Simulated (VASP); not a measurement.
# SrO (P6_3/mmc) in VASP: notebook

Runs on SrO. Level: PBEsol. Tasks: single point.

Program: VASP 6.6.1. These are calculated values, not measurements. Logs are shortened: lines on timing, memory, paths and dates and some standing lists are left out, and cuts for length are marked.

**1. The cell of the first run**

The structure is hexagonal, space group P6_3/mmc (No. 194). The conventional cell has a = 3.586 Å, b = 3.586 Å, c = 6.248 Å, α = 90.00°, β = 90.00°, γ = 120.00°. Sr (site symmetry -6m2) has 6 O at 2.59 Å within 3.4 Å. O (site symmetry -3m) has 6 Sr at 2.59 Å and 2 O at 3.12 Å within 3.4 Å.

**2. Single point, PBEsol (Ba replaced by Sr, lengths x 0.957, strained)**

File INCAR:

```
ALGO = Normal
EDIFF = 1E-6
ENCUT = 600
GGA = PS
GGA_COMPAT = F
ISIF = 2
ISMEAR = 0
LASPH = T
LCHARG = T
LELF = T
LREAL = F
LVHAR = T
LWAVE = F
NBANDS = 24
NELM = 120
PREC = Accurate
SIGMA = 0.1
```

File KPOINTS:

```
k-points
0
Gamma
  6 6 4
```

File POSCAR:

```
SrO
1.0
    3.5855927251      0.0000000000      0.0000000000
   -1.7927963626      3.1052143876      0.0000000000
    0.0000000000      0.0000000000      6.2481116474
Sr O
2 2
Direct
    0.3333333300      0.6666666700      0.2500000000
    0.6666666700      0.3333333300      0.7500000000
    0.0000000000      0.0000000000      0.5000000000
    0.0000000000      0.0000000000      0.0000000000
```

Potentials or basis: VASP PAW PBE potentials, release 64 (Sr_sv, O).

On the command line:

```console
$ cat potpaw_PBE.64/Sr_sv/POTCAR potpaw_PBE.64/O/POTCAR > POTCAR
$ mpirun -np 1 vasp_std > vasp.out
```

OUTCAR:

```text
EDIFF = 1E-6
   ENCUT = 600
   GGA = PS
   ISIF = 2
   ISMEAR = 0
   LASPH = T
   LREAL = F
   NELM = 120
   PREC = Accurate

 ion  position               nearest neighbor table
   1  0.333  0.667  0.250-   3 2.59   4 2.59   3 2.59   4 2.59   3 2.59   4 2.59   2 3.75   2 3.75
                             2 3.75   2 3.75   2 3.75   2 3.75
   2  0.667  0.333  0.750-   3 2.59   4 2.59   3 2.59   4 2.59   3 2.59   4 2.59   1 3.75   1 3.75
                             1 3.75   1 3.75   1 3.75   1 3.75
   3  0.000  0.000  0.500-   1 2.59   2 2.59   2 2.59   1 2.59   2 2.59   1 2.59
   4  0.000  0.000  0.000-   1 2.59   2 2.59   2 2.59   1 2.59   2 2.59   1 2.59

  LATTYP: Found a hexagonal cell.
 ALAT       =     3.5855927251
 C/A-ratio  =     1.7425603314

  Lattice vectors:

 A1 = (   3.5855927251,   0.0000000000,   0.0000000000)
 A2 = (  -1.7927963626,   3.1052143876,   0.0000000000)
 A3 = (   0.0000000000,   0.0000000000,   6.2481116474)

Analysis of symmetry for initial positions (statically):
=====================================================================
 Subroutine PRICEL returns:
 Original cell was already a primitive cell.

 Routine SETGRP: Setting up the symmetry group for a
 hexagonal supercell.

 Subroutine GETGRP returns: Found 24 space group operations
 (whereof 12 operations were pure point group operations)
 out of a pool of 24 trial point group operations.

The static configuration has the point symmetry D_3d.
 The point group associated with its full space group is D_6h.

Analysis of symmetry for dynamics (positions and initial velocities):
=====================================================================
 Subroutine PRICEL returns:
 Original cell was already a primitive cell.

 Routine SETGRP: Setting up the symmetry group for a
 hexagonal supercell.

 Subroutine GETGRP returns: Found 24 space group operations
 (whereof 12 operations were pure point group operations)
 out of a pool of 24 trial point group operations.

The dynamic configuration has the point symmetry D_3d.
 The point group associated with its full space group is D_6h.

 Subroutine INISYM returns: Found 24 space group operations
 (whereof 12 operations are pure point group operations),
 and found     1 'primitive' translations

----------------------------------------------------------------------------------------

                                     Primitive cell

  volume of cell :      69.5667

  direct lattice vectors                    reciprocal lattice vectors
     3.585592725  0.000000000  0.000000000     0.278893917  0.161019478  0.000000000
    -1.792796363  3.105214388  0.000000000     0.000000000  0.322038956  0.000000000
     0.000000000  0.000000000  6.248111647     0.000000000  0.000000000  0.160048356

  length of vectors
     3.585592725  3.585592725  6.248111647     0.322038956  0.322038956  0.160048356

  position of ions in fractional coordinates (direct lattice)
     0.333333330  0.666666670  0.250000000
     0.666666670  0.333333330  0.750000000
     0.000000000  0.000000000  0.500000000
     0.000000000  0.000000000  0.000000000

  ion indices of the primitive-cell ions
   primitive index   ion index
                 1           1
                 2           2
                 3           3
                 4           4

----------------------------------------------------------------------------------------

 KPOINTS: k-points

Automatic generation of k-mesh.
 Grid dimensions read from file:
 generate k-points for:    6    6    4

 Generating k-lattice:

  Cartesian coordinates                     Fractional coordinates (reciprocal lattice)
     0.046482320  0.026836580  0.000000000     0.166666667  0.000000000  0.000000000
     0.000000000  0.053673159  0.000000000     0.000000000  0.166666667  0.000000000
     0.000000000  0.000000000  0.040012089     0.000000000  0.000000000  0.250000000

  Length of vectors
     0.053673159  0.053673159  0.040012089

  Shift w.r.t. Gamma in fractional coordinates (k-lattice)
     0.000000000  0.000000000  0.000000000

 Subroutine IBZKPT returns following result:
 ===========================================

 Found     21 irreducible k-points:

 Following reciprocal coordinates:
            Coordinates               Weight
  0.000000  0.000000  0.000000      1.000000
  0.166667  0.000000  0.000000      6.000000
  0.333333  0.000000  0.000000      6.000000
  0.500000  0.000000  0.000000      3.000000
  0.166667  0.166667  0.000000      6.000000
  0.333333  0.166667  0.000000     12.000000
[... 13 lines left out ...]
  0.333333  0.166667  0.500000     12.000000
  0.333333  0.333333  0.500000      2.000000
   k-points           NKPTS =     21   k-points in BZ     NKDIM =     21   number of bands    NBANDS=     24
   number of dos      NEDOS =    301   number of ions     NIONS =      4
   total plane-waves  NPLWV =  45000
   dimension x,y,z NGX =    30 NGY =   30 NGZ =   50
   dimension x,y,z NGXF=    60 NGYF=   60 NGZF=  100
   ions per type =               2   2
   NGX,Y,Z   is equivalent  to a cutoff of  13.91, 13.91, 13.30 a.u.
   NGXF,Y,Z  is equivalent  to a cutoff of  27.82, 27.82, 26.61 a.u.
 SYSTEM =  unknown system
   PREC   = accura    normal or accurate (medium, high low for compatibility)
   ISTART =      0    job   : 0-new  1-cont  2-samecut
   ICHARG =      2    charge: 1-file 2-atom 10-const
   ISPIN  =      1    spin polarized calculation?
   LNONCOLLINEAR =      F non collinear calculations
   LSORBIT =      F    spin-orbit coupling
   LASPH  =      T    aspherical Exc in radial PAW
   ENCUT  =  600.0 eV  44.10 Ry    6.64 a.u.   7.16  7.16 12.48*2*pi/ulx,y,z
   NELM   =    120;   NELMIN=  2; NELMDL= -5     # of ELM steps
   EDIFF  = 0.1E-05   stopping-criterion for ELM
   LREAL  =      F    real-space projection
   EDIFFG = 0.1E-04   stopping-criterion for IOM
   NSW    =      0    number of steps for IOM
   IBRION =     -1    ionic relax: 0-MD 1-quasi-New 2-CG
   NFREE  =      0    steps in history (QN), initial steepest desc. (CG)
   ISIF   =      2    stress and relaxation
   ISYM   =      2    0-nonsym 1-usesym 2-fastsym
   POTIM  = 0.5000    time-step for ionic-motion
   TEBEG  =    0.0;   TEEND  =   0.0 temperature during run
   PSTRESS=    0.0 pullay stress
   NELECT =      32.0000    total number of electrons
   NUPDOWN=      -1.0000    fix difference up-down
   EMIN   =  10.00;   EMAX   =-10.00  energy-range for DOS
   EFERMI =   0.00;   METHOD = LEGACY
   ISMEAR =     0;   SIGMA  =   0.10  broadening in eV -4-tet -1-fermi 0-gaus
   EFERMI_NEDOS =   21; number of points for ismear=-14 and -15
   IALGO  =     38    algorithm
   IMIX   =      4    mixing-type and parameters
     AMIX     =   0.40;   BMIX     =  1.00
     AMIX_MAG =   1.60;   BMIX_MAG =  1.00
  volume/ion in A,a.u.               =      17.39       117.36
  Fermi-wavevector in a.u.,A,eV,Ry     =   1.263740  2.388122 21.729030  1.597039
  Thomas-Fermi vector in A             =   2.397081
   LORBIT       =      0    0 simple, 1 ext, 2 COOP (PROOUT), +10 PAW based schemes
   GGA     = PS    functional components
   LHFCALC =     F    Hartree Fock is set to
   AEXX    =    0.0000 exact exchange contribution
   IVDW    =     0    specifies the selected vdW correction
   LEPSILON=     F    determine dielectric tensor
   LRPA    =     F    only Hartree local field effects (RPA)
 non-spin polarized calculation
 Gauss-broadening in eV      SIGMA  =   0.10
  energy-cutoff  :      600.00
  volume of cell :       69.57
 maximum number of plane-waves:      2356
 NGX is ok and might be reduce to    30
   NGX = 15   NGY = 15   NGZ = 25

 number of electron      31.9999999 magnetization

 Free energy of the ion-electron system (eV)
  ---------------------------------------------------
  ext. energy  EPLUGINS =         0.00000000
  ---------------------------------------------------
  free energy    TOTEN  =       -24.92449257 eV

  energy without entropy =      -24.92449257  energy(sigma->0) =      -24.92449257

 E-fermi :   2.4100     XC(G=0): -10.1557

 val. band max:        1.9287372630   @ k =   0.0000   0.0000   0.0000
 cond. band min:       4.7117314844   @ k =   0.0000   0.0000   0.0000
 fundamental gap:      2.7829942214
 Fermi energy:         2.4099505068

 k-point     1 :       0.0000    0.0000    0.0000
  band No.  band energies     occupation
      1     -30.9833      2.00000
      2     -30.8823      2.00000
      3     -15.0220      2.00000
      4     -13.5035      2.00000
      5     -12.6976      2.00000
      6     -12.6976      2.00000
[... 16 lines left out ...]
     23       9.1364      0.00000
     24      10.0333      0.00000

 k-point     2 :       0.1667    0.0000    0.0000
  band No.  band energies     occupation
      1     -30.9515      2.00000
      2     -30.8633      2.00000
      3     -14.8150      2.00000
      4     -14.0403      2.00000
      5     -12.9187      2.00000
      6     -12.7798      2.00000
[... 16 lines left out ...]
     23       9.5182      0.00000
     24       9.5798      0.00000

 k-point     3 :       0.3333    0.0000    0.0000
  band No.  band energies     occupation
      1     -30.8838      2.00000
      2     -30.8282      2.00000
      3     -14.6883      2.00000
      4     -14.2485      2.00000
      5     -13.3229      2.00000
      6     -12.9142      2.00000
[... 16 lines left out ...]
     23      10.4896      0.00000
     24      10.5108      0.00000
[... 433 lines left out ...]
 k-point    20 :       0.3333    0.1667    0.5000
  band No.  band energies     occupation
      1     -30.8300      2.00000
      2     -30.8300      2.00000
      3     -14.5236      2.00000
      4     -14.5236      2.00000
      5     -13.1297      2.00000
      6     -13.1297      2.00000
[... 16 lines left out ...]
     23      10.9507      0.00000
     24      10.9507      0.00000

 k-point    21 :       0.3333    0.3333    0.5000
  band No.  band energies     occupation
      1     -30.8169      2.00000
      2     -30.8169      2.00000
      3     -14.4567      2.00000
      4     -14.4567      2.00000
      5     -13.3981      2.00000
      6     -13.3981      2.00000
[... 16 lines left out ...]
     23      11.1036      0.00000
     24      11.1036      0.00000

------------------------ aborting loop because EDIFF is reached ----------------------------------------

  FORCE on cell =-STRESS in cart. coord.  units (eV):
  Direction    XX          YY          ZZ          XY          YZ          ZX
  --------------------------------------------------------------------------------------
  -------------------------------------------------------------------------------------
  Total       -1.5638189     -1.5638189     -1.6301328      0.0000000     -0.0000000     -0.0000000
  in kB      -36.0160194    -36.0160194    -37.5432814      0.0000000     -0.0000000     -0.0000000
  external PRESSURE =     -36.5251067 kB  Pullay stress =       0.0000000 kB

 VOLUME and BASIS-vectors are now :
 -----------------------------------------------------------------------------
  energy-cutoff  :      600.00
  volume of cell :       69.57
      direct lattice vectors                 reciprocal lattice vectors
     3.585592725  0.000000000  0.000000000     0.278893917  0.161019478  0.000000000
    -1.792796363  3.105214388  0.000000000     0.000000000  0.322038956  0.000000000
     0.000000000  0.000000000  6.248111647     0.000000000  0.000000000  0.160048356

 POSITION                                       TOTAL-FORCE (eV/Angst)
 -----------------------------------------------------------------------------------
     -0.00000      2.07014      1.56203        -0.000000      0.000000      0.000000
      1.79280      1.03507      4.68608         0.000000     -0.000000      0.000000
      0.00000      0.00000      3.12406         0.000000      0.000000      0.000000
      0.00000      0.00000      0.00000         0.000000      0.000000      0.000000
 -----------------------------------------------------------------------------------
    total drift:                               -0.000010      0.000006      0.000000

  FREE ENERGIE OF THE ION-ELECTRON SYSTEM (eV)
  ---------------------------------------------------
  free  energy   TOTEN  =       -24.9244925721 eV

  energy  without entropy=      -24.9244925721  energy(sigma->0) =      -24.92449257
```

It took 34 s on 1 thread of AMD EPYC 7R43 (Zen 3), shared host; peak memory 0.18 GiB.

What came out:

- Free energy: -24.9245 eV
- Pressure: -3.7 GPa
- Band gap on the k mesh: 2.78 eV

Stress tensor (GPa, compression positive):
```
-3.60  0.00  0.00
 0.00 -3.60  0.00
 0.00  0.00 -3.75
```

Caveat: the cell differs from its parent crystal (Ba replaced by Sr, lengths x 0.957, strained); the cell stands under tension; the PAW data sets were made with another functional, which shifts forces and pressure a little.

**3. Single point, PBEsol (Ba replaced by Sr, lengths x 0.957, strained)**

File INCAR:

```
SYSTEM = SrO
ALGO = Normal
EDIFF = 1E-6
ENCUT = 600
GGA = PS
GGA_COMPAT = .False.
ISIF = 2
ISMEAR = 0
LASPH = .True.
LCHARG = .False.
LREAL = .False.
LWAVE = .False.
NBANDS = 24
NELM = 120
PREC = Accurate
SIGMA = 0.02
```

File KPOINTS:

```
k-points
0
Gamma
  9 9 4
  0 0 0
```

POSCAR is that of step 2.

Potentials or basis: VASP PAW PBE potentials, release 64 (Sr_sv, O).

On the command line:

```console
$ cat potpaw_PBE.64/Sr_sv/POTCAR potpaw_PBE.64/O/POTCAR > POTCAR
$ mpirun -np 1 vasp_std > vasp.out
```

OUTCAR:

```text
SYSTEM = SrO
   EDIFF = 1E-6
   ENCUT = 600
   GGA = PS
   ISIF = 2
   ISMEAR = 0
   LASPH = .True.
   LREAL = .False.
   NELM = 120
   PREC = Accurate

 ion  position               nearest neighbor table
   1  0.333  0.667  0.250-   3 2.59   4 2.59   3 2.59   4 2.59   3 2.59   4 2.59   2 3.75   2 3.75
                             2 3.75   2 3.75   2 3.75   2 3.75
   2  0.667  0.333  0.750-   3 2.59   4 2.59   3 2.59   4 2.59   3 2.59   4 2.59   1 3.75   1 3.75
                             1 3.75   1 3.75   1 3.75   1 3.75
   3  0.000  0.000  0.500-   1 2.59   2 2.59   2 2.59   1 2.59   2 2.59   1 2.59
   4  0.000  0.000  0.000-   1 2.59   2 2.59   2 2.59   1 2.59   2 2.59   1 2.59

  LATTYP: Found a hexagonal cell.
 ALAT       =     3.5855927251
 C/A-ratio  =     1.7425603314

  Lattice vectors:

 A1 = (   3.5855927251,   0.0000000000,   0.0000000000)
 A2 = (  -1.7927963626,   3.1052143876,   0.0000000000)
 A3 = (   0.0000000000,   0.0000000000,   6.2481116474)

Analysis of symmetry for initial positions (statically):
=====================================================================
 Subroutine PRICEL returns:
 Original cell was already a primitive cell.

 Routine SETGRP: Setting up the symmetry group for a
 hexagonal supercell.

 Subroutine GETGRP returns: Found 24 space group operations
 (whereof 12 operations were pure point group operations)
 out of a pool of 24 trial point group operations.

The static configuration has the point symmetry D_3d.
 The point group associated with its full space group is D_6h.

Analysis of symmetry for dynamics (positions and initial velocities):
=====================================================================
 Subroutine PRICEL returns:
 Original cell was already a primitive cell.

 Routine SETGRP: Setting up the symmetry group for a
 hexagonal supercell.
[... 126 lines left out ...]
   EFERMI_NEDOS =   21; number of points for ismear=-14 and -15
   IALGO  =     38    algorithm
   IMIX   =      4    mixing-type and parameters
     AMIX     =   0.40;   BMIX     =  1.00
     AMIX_MAG =   1.60;   BMIX_MAG =  1.00
  volume/ion in A,a.u.               =      17.39       117.36
  Fermi-wavevector in a.u.,A,eV,Ry     =   1.263740  2.388122 21.729030  1.597039
  Thomas-Fermi vector in A             =   2.397081
   LORBIT       =      0    0 simple, 1 ext, 2 COOP (PROOUT), +10 PAW based schemes
   GGA     = PS    functional components
   LHFCALC =     F    Hartree Fock is set to
   AEXX    =    0.0000 exact exchange contribution
   IVDW    =     0    specifies the selected vdW correction
   LEPSILON=     F    determine dielectric tensor
   LRPA    =     F    only Hartree local field effects (RPA)
 non-spin polarized calculation
 Gauss-broadening in eV      SIGMA  =   0.02
  energy-cutoff  :      600.00
  volume of cell :       69.57
 maximum number of plane-waves:      2343
 NGX is ok and might be reduce to    30
   NGX = 15   NGY = 15   NGZ = 25

 number of electron      31.9999999 magnetization

 Free energy of the ion-electron system (eV)
  ---------------------------------------------------
  ext. energy  EPLUGINS =         0.00000000
  ---------------------------------------------------
  free energy    TOTEN  =       -24.92456388 eV

  energy without entropy =      -24.92456388  energy(sigma->0) =      -24.92456388

 E-fermi :   2.0581     XC(G=0): -10.1557

 val. band max:        1.9287692643   @ k =   0.0000   0.0000   0.0000
 cond. band min:       4.7116474103   @ k =   0.0000   0.0000   0.0000
 fundamental gap:      2.7828781460
 Fermi energy:         2.0581389304

 k-point     1 :       0.0000    0.0000    0.0000
  band No.  band energies     occupation
      1     -30.9834      2.00000
      2     -30.8824      2.00000
      3     -15.0220      2.00000
      4     -13.5035      2.00000
      5     -12.6976      2.00000
      6     -12.6976      2.00000
[... 637 lines left out ...]
     23      11.4942      0.00000
     24      11.5950      0.00000

 [... further k-points ...]

------------------------ aborting loop because EDIFF is reached ----------------------------------------

  FORCE on cell =-STRESS in cart. coord.  units (eV):
  Direction    XX          YY          ZZ          XY          YZ          ZX
  --------------------------------------------------------------------------------------
  -------------------------------------------------------------------------------------
  Total       -1.5662848     -1.5662848     -1.6325768      0.0000000     -0.0000000     -0.0000000
  in kB      -36.0728104    -36.0728104    -37.5995694      0.0000000     -0.0000000     -0.0000000
  external PRESSURE =     -36.5817301 kB  Pullay stress =       0.0000000 kB

 VOLUME and BASIS-vectors are now :
 -----------------------------------------------------------------------------
  energy-cutoff  :      600.00
  volume of cell :       69.57
      direct lattice vectors                 reciprocal lattice vectors
     3.585592725  0.000000000  0.000000000     0.278893917  0.161019478  0.000000000
    -1.792796363  3.105214388  0.000000000     0.000000000  0.322038956  0.000000000
     0.000000000  0.000000000  6.248111647     0.000000000  0.000000000  0.160048356

 POSITION                                       TOTAL-FORCE (eV/Angst)
 -----------------------------------------------------------------------------------
     -0.00000      2.07014      1.56203        -0.000000      0.000000      0.000000
      1.79280      1.03507      4.68608         0.000000     -0.000000      0.000000
      0.00000      0.00000      3.12406        -0.000000      0.000000      0.000000
      0.00000      0.00000      0.00000        -0.000000      0.000000      0.000000
 -----------------------------------------------------------------------------------
    total drift:                               -0.000010      0.000006      0.000000

  FREE ENERGIE OF THE ION-ELECTRON SYSTEM (eV)
  ---------------------------------------------------
  free  energy   TOTEN  =       -24.9245638816 eV

  energy  without entropy=      -24.9245638816  energy(sigma->0) =      -24.92456388
```

It took 53 s on 1 thread of AMD EPYC 7R43 (Zen 3), shared host; peak memory 0.2 GiB.

Results:

```yaml
Free_energy: -24.9246 eV
Pressure: -3.7 GPa
Band_gap_on_the_k_mesh: 2.78 eV
```

Stress tensor (GPa, compression positive):
```
-3.61  0.00  0.00
 0.00 -3.61  0.00
 0.00  0.00 -3.76
```

Caveat: the cell differs from its parent crystal (Ba replaced by Sr, lengths x 0.957, strained); the cell stands under tension; the PAW data sets were made with another functional, which shifts forces and pressure a little.
